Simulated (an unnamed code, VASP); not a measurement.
## Two plane-wave programs on CaO

```xyz
4
Lattice="3.8430 0.0000 0.0000 -1.9215 3.3282 0.0000 0.0000 0.0000 4.8030" Properties=species:S:1:pos:R:3 pbc="T T T"
Ca    0.0000    2.2188    3.6023
Ca    1.9215    1.1094    1.2008
O     0.0000    2.2188    1.2008
O     1.9215    1.1094    3.6023
```

Alike in both runs: task single point; functional PBE; k mesh 9 × 9 × 6; occupations gaussian, width 0.05 eV; no spin polarisation.

|  | VASP | unnamed code |
| --- | --- | --- |
| version | VASP 6.6.1 | unnamed code |
| potentials or method | VASP PAW PBE potentials, release 64 (Ca_sv, O) | scalar-relativistic, plane waves, PAW |
| plane-wave cutoff (eV) | 520 | 520 |
| valence electrons in the cell | 32 | 32 |

VASP gave:

```
gap on the k mesh at the Fermi level (eV)                     : 3.55
least direct gap on the mesh (eV)                             : 3.55
pressure (GPa)                                                : 9.2
traceless stress, the component that is largest in VASP (GPa) : -4.23
```

Which values does the unnamed code return?

gap on the k mesh at the Fermi level (eV): 3.57; least direct gap on the mesh (eV): 3.57; pressure (GPa): 8.5; traceless stress, the component that is largest in VASP (GPa): -4.07.

How long it took:

|  | VASP | unnamed code |
| --- | --- | --- |
| wall time | not given | 6.8 s |
| run on | 1 core | 1 thread |
| processor | Intel Xeon 8259CL | Arm Neoverse N1 |
| launch command | `mpirun -np 1 vasp_std > vasp.out` | `dft run input.yaml --threads 1 --pin off --max-ram 2048MiB --backend cpu --events-out ev --progress --plain --runs-dir out` |

Each run was timed once on a host shared with other jobs, which can slow it. A time includes anything else that the run computed. The unnamed code was a development build. These times show the scale of the cost.
